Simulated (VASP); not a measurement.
# Ga2BAs3 (Pmm2) in VASP: single point with PBE

Aim: the single point of Ga2BAs3 with PBE.

All numbers are computed with VASP 6.6.1; they aren't measurements. Logs are shortened: lines on timing, memory, paths and dates and some standing lists are left out, and cuts for length are marked.

## 1. The cell of the first run

It takes space group Pmm2 (No. 25, orthorhombic). The conventional cell has a = 3.284 Å, b = 4.152 Å, c = 9.513 Å, α = 90.00°, β = 90.00°, γ = 90.00°. Within 3.8 Å of Ga (site symmetry mm2) lie 6 As at 2.80 to 3.78 Å and 4 Ga at 2.82 to 3.28 Å. Ga (site symmetry mm2) has 6 As at 2.78 to 3.83 Å and 6 Ga at 2.82 to 4.15 Å and 4 B at 3.90 Å within 4.2 Å. Within 2.5 Å of B (site symmetry mm2) lie 3 As at 1.92 to 2.01 Å. As (site symmetry mm2) has 3 As at 2.43 to 3.28 Å and 4 Ga at 2.80 Å within 3.3 Å. As (site symmetry mm2) has 2 B at 1.92 Å and 1 As at 2.43 Å within 2.5 Å. As (site symmetry mm2) has 1 B at 2.01 Å and 4 Ga at 2.78 Å within 2.8 Å.

The cell was generated, and may not be a known phase.

## 2. Single point, PBE

File INCAR:

```
SYSTEM = Ga2BAs3
PREC = Accurate
ENCUT = 500
EDIFF = 1E-6
ISMEAR = 0
SIGMA = 0.2
LREAL = .FALSE.
LASPH = .TRUE.
NELM = 120
ALGO = Normal
ISIF = 2
LWAVE = .FALSE.
LCHARG = .TRUE.
GGA = PE
LELF = .TRUE.
LVHAR = .TRUE.
NBANDS = 31
GGA_COMPAT = .FALSE.
```

File KPOINTS:

```
regular mesh
0
G
  4 4 2
  0 0 0
```

File POSCAR:

```
Ga2BAs3
1.0
    4.1523627254      0.0000000000      0.0000000000
    0.0000000000      3.2844554064      0.0000000000
    0.0000000000      0.0000000000      9.5128527492
Ga B As
2 1 3
Direct
    0.0000000000      0.5000000000      0.8614347584
    0.0000000000      0.0000000000      0.6198152522
    0.5000000000      0.5000000000      0.3181535850
    0.5000000000      0.0000000000      0.9578219912
    0.5000000000      0.0000000000      0.2136570493
    0.5000000000      0.5000000000      0.5291163539
```

Potentials or basis: VASP PAW PBE potentials, release 64 (Ga_d, B, As).

Launch:

```console
$ cat potpaw_PBE.64/Ga_d/POTCAR potpaw_PBE.64/B/POTCAR potpaw_PBE.64/As/POTCAR > POTCAR
$ mpirun -np 1 vasp_std > vasp.out
```

OUTCAR:

```text
SYSTEM = Ga2BAs3
   PREC = Accurate
   ENCUT = 500
   EDIFF = 1E-6
   ISMEAR = 0
   LREAL = .FALSE.
   LASPH = .TRUE.
   NELM = 120
   ISIF = 2
   GGA = PE

 ion  position               nearest neighbor table
   1  0.000  0.500  0.861-   4 2.80   4 2.80   4 2.80   4 2.80   2 2.82   2 2.82
   2  0.000  0.000  0.620-   6 2.78   6 2.78   6 2.78   6 2.78   1 2.82   1 2.82
   3  0.500  0.500  0.318-   5 1.92   5 1.92   6 2.01
   4  0.500  0.000  0.958-   5 2.43   1 2.80   1 2.80   1 2.80   1 2.80
   5  0.500  0.000  0.214-   3 1.92   3 1.92   4 2.43
   6  0.500  0.500  0.529-   3 2.01   2 2.78   2 2.78   2 2.78   2 2.78

  LATTYP: Found a simple orthorhombic cell.
 ALAT       =     3.2844554064
 B/A-ratio  =     1.2642469486
 C/A-ratio  =     2.8963257442

  Lattice vectors:

 A1 = (   0.0000000000,  -3.2844554064,   0.0000000000)
 A2 = (   4.1523627254,   0.0000000000,   0.0000000000)
 A3 = (   0.0000000000,   0.0000000000,   9.5128527492)

Analysis of symmetry for initial positions (statically):
=====================================================================
 Subroutine PRICEL returns:
 Original cell was already a primitive cell.

 Routine SETGRP: Setting up the symmetry group for a
 simple orthorhombic supercell.

 Subroutine GETGRP returns: Found  4 space group operations
 (whereof  4 operations were pure point group operations)
 out of a pool of  8 trial point group operations.

The static configuration has the point symmetry C_2v.

Analysis of symmetry for dynamics (positions and initial velocities):
=====================================================================
 Subroutine PRICEL returns:
 Original cell was already a primitive cell.

 Routine SETGRP: Setting up the symmetry group for a
 simple orthorhombic supercell.

 Subroutine GETGRP returns: Found  4 space group operations
 (whereof  4 operations were pure point group operations)
 out of a pool of  8 trial point group operations.

The dynamic configuration has the point symmetry C_2v.

 Subroutine INISYM returns: Found  4 space group operations
 (whereof  4 operations are pure point group operations),
 and found     1 'primitive' translations

----------------------------------------------------------------------------------------

                                     Primitive cell

  volume of cell :     129.7387

  direct lattice vectors                    reciprocal lattice vectors
     4.152362725  0.000000000  0.000000000     0.240826745  0.000000000  0.000000000
     0.000000000  3.284455406  0.000000000     0.000000000  0.304464478  0.000000000
     0.000000000  0.000000000  9.512852749     0.000000000  0.000000000  0.105120938

  length of vectors
     4.152362725  3.284455406  9.512852749     0.240826745  0.304464478  0.105120938

  position of ions in fractional coordinates (direct lattice)
     0.000000000  0.500000000  0.861434758
     0.000000000  0.000000000  0.619815252
     0.500000000  0.500000000  0.318153585
     0.500000000  0.000000000  0.957821991
     0.500000000  0.000000000  0.213657049
     0.500000000  0.500000000  0.529116354

  ion indices of the primitive-cell ions
   primitive index   ion index
                 1           1
                 2           2
                 3           3
                 4           4
                 5           5
                 6           6

----------------------------------------------------------------------------------------

 KPOINTS: regular mesh

Automatic generation of k-mesh.
 Grid dimensions read from file:
 generate k-points for:    4    4    2

 Generating k-lattice:

  Cartesian coordinates                     Fractional coordinates (reciprocal lattice)
     0.060206686  0.000000000  0.000000000     0.250000000  0.000000000  0.000000000
     0.000000000  0.076116119  0.000000000     0.000000000  0.250000000  0.000000000
     0.000000000  0.000000000  0.052560469     0.000000000  0.000000000  0.500000000

  Length of vectors
     0.060206686  0.076116119  0.052560469

  Shift w.r.t. Gamma in fractional coordinates (k-lattice)
     0.000000000  0.000000000  0.000000000

 Subroutine IBZKPT returns following result:
 ===========================================

 Found     18 irreducible k-points:

 Following reciprocal coordinates:
            Coordinates               Weight
  0.000000  0.000000  0.000000      1.000000
  0.250000  0.000000  0.000000      2.000000
  0.500000  0.000000  0.000000      1.000000
  0.000000  0.250000  0.000000      2.000000
  0.250000  0.250000  0.000000      4.000000
  0.500000  0.250000  0.000000      2.000000
[... 10 lines left out ...]
  0.250000  0.500000  0.500000      2.000000
  0.500000  0.500000  0.500000      1.000000
   k-points           NKPTS =     18   k-points in BZ     NKDIM =     18   number of bands    NBANDS=     31
   number of dos      NEDOS =    301   number of ions     NIONS =      6
   total plane-waves  NPLWV =  50400
   dimension x,y,z NGX =    30 NGY =   24 NGZ =   70
   dimension x,y,z NGXF=    60 NGYF=   48 NGZF=  140
   ions per type =               2   1   3
   NGX,Y,Z   is equivalent  to a cutoff of  12.01, 12.15, 12.23 a.u.
   NGXF,Y,Z  is equivalent  to a cutoff of  24.02, 24.30, 24.47 a.u.
 SYSTEM =  Ga2BAs3
   PREC   = accura    normal or accurate (medium, high low for compatibility)
   ISTART =      0    job   : 0-new  1-cont  2-samecut
   ICHARG =      2    charge: 1-file 2-atom 10-const
   ISPIN  =      1    spin polarized calculation?
   LNONCOLLINEAR =      F non collinear calculations
   LSORBIT =      F    spin-orbit coupling
   LASPH  =      T    aspherical Exc in radial PAW
   ENCUT  =  500.0 eV  36.75 Ry    6.06 a.u.   7.57  5.99 17.34*2*pi/ulx,y,z
   NELM   =    120;   NELMIN=  2; NELMDL= -5     # of ELM steps
   EDIFF  = 0.1E-05   stopping-criterion for ELM
   LREAL  =      F    real-space projection
   EDIFFG = 0.1E-04   stopping-criterion for IOM
   NSW    =      0    number of steps for IOM
   IBRION =     -1    ionic relax: 0-MD 1-quasi-New 2-CG
   NFREE  =      0    steps in history (QN), initial steepest desc. (CG)
   ISIF   =      2    stress and relaxation
   ISYM   =      2    0-nonsym 1-usesym 2-fastsym
   POTIM  = 0.5000    time-step for ionic-motion
   TEBEG  =    0.0;   TEEND  =   0.0 temperature during run
   PSTRESS=    0.0 pullay stress
   NELECT =      44.0000    total number of electrons
   NUPDOWN=      -1.0000    fix difference up-down
   EMIN   =  10.00;   EMAX   =-10.00  energy-range for DOS
   EFERMI =   0.00;   METHOD = LEGACY
   ISMEAR =     0;   SIGMA  =   0.20  broadening in eV -4-tet -1-fermi 0-gaus
   EFERMI_NEDOS =   21; number of points for ismear=-14 and -15
   IALGO  =     38    algorithm
   IMIX   =      4    mixing-type and parameters
     AMIX     =   0.40;   BMIX     =  1.00
     AMIX_MAG =   1.60;   BMIX_MAG =  1.00
  volume/ion in A,a.u.               =      21.62       145.92
  Fermi-wavevector in a.u.,A,eV,Ry     =   1.141658  2.157420 17.733593  1.303382
  Thomas-Fermi vector in A             =   2.278357
   LORBIT       =      0    0 simple, 1 ext, 2 COOP (PROOUT), +10 PAW based schemes
   GGA     = PE    functional components
   LHFCALC =     F    Hartree Fock is set to
   AEXX    =    0.0000 exact exchange contribution
   IVDW    =     0    specifies the selected vdW correction
   LEPSILON=     F    determine dielectric tensor
   LRPA    =     F    only Hartree local field effects (RPA)
 non-spin polarized calculation
 Gauss-broadening in eV      SIGMA  =   0.20
  energy-cutoff  :      500.00
  volume of cell :      129.74
 maximum number of plane-waves:      3320
   NGX = 15   NGY = 11   NGZ = 35

 number of electron      43.9999997 magnetization

 Free energy of the ion-electron system (eV)
  ---------------------------------------------------
  ext. energy  EPLUGINS =         0.00000000
  ---------------------------------------------------
  free energy    TOTEN  =       -25.36401660 eV

  energy without entropy =      -25.34391866  energy(sigma->0) =      -25.35396763

 E-fermi :   3.9684     XC(G=0):  -9.4685

 val. band max:        3.8627637560   @ k =   0.5000   0.5000   0.5000
 cond. band min:       4.0074826943   @ k =   0.0000   0.2500   0.5000
 fundamental gap:      0.1447189382
 Fermi energy:         3.9684187980

 k-point     1 :       0.0000    0.0000    0.0000
  band No.  band energies     occupation
      1     -11.1781      2.00000
      2     -11.1577      2.00000
      3     -11.1440      2.00000
      4     -11.1070      2.00000
      5     -11.0858      2.00000
      6     -11.0506      2.00000
[... 23 lines left out ...]
     30       9.3597      0.00000
     31      10.0680      0.00000

 k-point     2 :       0.2500    0.0000    0.0000
  band No.  band energies     occupation
      1     -11.1756      2.00000
      2     -11.1446      2.00000
      3     -11.1435      2.00000
      4     -11.1187      2.00000
      5     -11.0901      2.00000
      6     -11.0474      2.00000
[... 23 lines left out ...]
     30      10.1046      0.00000
     31      10.3051      0.00000

 k-point     3 :       0.5000    0.0000    0.0000
  band No.  band energies     occupation
      1     -11.1732      2.00000
      2     -11.1429      2.00000
      3     -11.1340      2.00000
      4     -11.1277      2.00000
      5     -11.0944      2.00000
      6     -11.0447      2.00000
[... 23 lines left out ...]
     30       9.6340      0.00000
     31       9.8431      0.00000

 k-point     4 :       0.0000    0.2500    0.0000
  band No.  band energies     occupation
      1     -11.1714      2.00000
      2     -11.1490      2.00000
      3     -11.1201      2.00000
      4     -11.1043      2.00000
      5     -11.1017      2.00000
      6     -11.0406      2.00000
[... 23 lines left out ...]
     30       9.0015      0.00000
     31       9.6386      0.00000

 k-point     5 :       0.2500    0.2500    0.0000
  band No.  band energies     occupation
      1     -11.1701      2.00000
      2     -11.1460      2.00000
      3     -11.1322      2.00000
      4     -11.1125      2.00000
      5     -11.0990      2.00000
      6     -11.0604      2.00000
[... 23 lines left out ...]
     30       8.4223      0.00000
     31       9.9646      0.00000
[... 338 lines left out ...]
     30       9.3766      0.00000
     31      10.6113      0.00000

 k-point    16 :       0.0000    0.5000    0.5000
  band No.  band energies     occupation
      1     -11.1741      2.00000
      2     -11.1681      2.00000
      3     -11.1499      2.00000
      4     -11.1166      2.00000
      5     -11.0516      2.00000
      6     -11.0434      2.00000
[... 23 lines left out ...]
     30       7.5923      0.00000
     31       7.8498      0.00000

 k-point    17 :       0.2500    0.5000    0.5000
  band No.  band energies     occupation
      1     -11.1809      2.00000
      2     -11.1662      2.00000
      3     -11.1639      2.00000
      4     -11.1367      2.00000
      5     -11.0556      2.00000
      6     -11.0427      2.00000
[... 23 lines left out ...]
     30       8.8197      0.00000
     31       9.9436      0.00000

 k-point    18 :       0.5000    0.5000    0.5000
  band No.  band energies     occupation
      1     -11.2021      2.00000
      2     -11.1668      2.00000
      3     -11.1592      2.00000
      4     -11.1585      2.00000
      5     -11.0646      2.00000
      6     -11.0347      2.00000
[... 23 lines left out ...]
     30       8.5949      0.00000
     31      10.5576      0.00000

------------------------ aborting loop because EDIFF is reached ----------------------------------------

  FORCE on cell =-STRESS in cart. coord.  units (eV):
  Direction    XX          YY          ZZ          XY          YZ          ZX
  --------------------------------------------------------------------------------------
  -------------------------------------------------------------------------------------
  Total       -0.3443491      0.2819452      0.6244621      0.0000000      0.0000000      0.0000000
  in kB       -4.2524593      3.4818165      7.7116487      0.0000000      0.0000000      0.0000000
  external PRESSURE =       2.3136686 kB  Pullay stress =       0.0000000 kB

 VOLUME and BASIS-vectors are now :
 -----------------------------------------------------------------------------
  energy-cutoff  :      500.00
  volume of cell :      129.74
      direct lattice vectors                 reciprocal lattice vectors
     4.152362725  0.000000000  0.000000000     0.240826745  0.000000000  0.000000000
     0.000000000  3.284455406  0.000000000     0.000000000  0.304464478  0.000000000
     0.000000000  0.000000000  9.512852749     0.000000000  0.000000000  0.105120938

 POSITION                                       TOTAL-FORCE (eV/Angst)
 -----------------------------------------------------------------------------------
      0.00000      1.64223      8.19470         0.000000      0.000000      0.005727
      0.00000      0.00000      5.89621         0.000000      0.000000     -0.031665
      2.07618      1.64223      3.02655         0.000000      0.000000      0.033008
      2.07618      0.00000      9.11162         0.000000      0.000000     -0.047676
      2.07618      0.00000      2.03249         0.000000      0.000000     -0.068904
      2.07618      1.64223      5.03341         0.000000      0.000000      0.109511
 -----------------------------------------------------------------------------------
    total drift:                               -0.000000      0.000000      0.001453

  FREE ENERGIE OF THE ION-ELECTRON SYSTEM (eV)
  ---------------------------------------------------
  free  energy   TOTEN  =       -25.3640166049 eV

  energy  without entropy=      -25.3439186603  energy(sigma->0) =      -25.35396763
```

Wall time 2.4 min (1 thread of Intel Xeon 8259CL, shared host); peak memory 0.21 GiB.

What came out:

```yaml
Free_energy: -25.3640 eV
Pressure: 0.2 GPa
Largest_force: 0.110 eV/Å
Band_gap_on_the_k_mesh: zero (bands 22 and 23 overlap by 2.74 eV)
```

Forces on the atoms (eV/Å):
```
Ga   0.000  0.000  0.006
Ga   0.000  0.000 -0.032
B    0.000  0.000  0.033
As   0.000  0.000 -0.048
As   0.000  0.000 -0.069
As   0.000  0.000  0.110
```

Caveat: the k points lie up to 0.48 Å⁻¹ apart, too coarse for converged energies and pressures of a metal.

The gap in the log of VASP goes by the Fermi energy; the results here count the filled bands.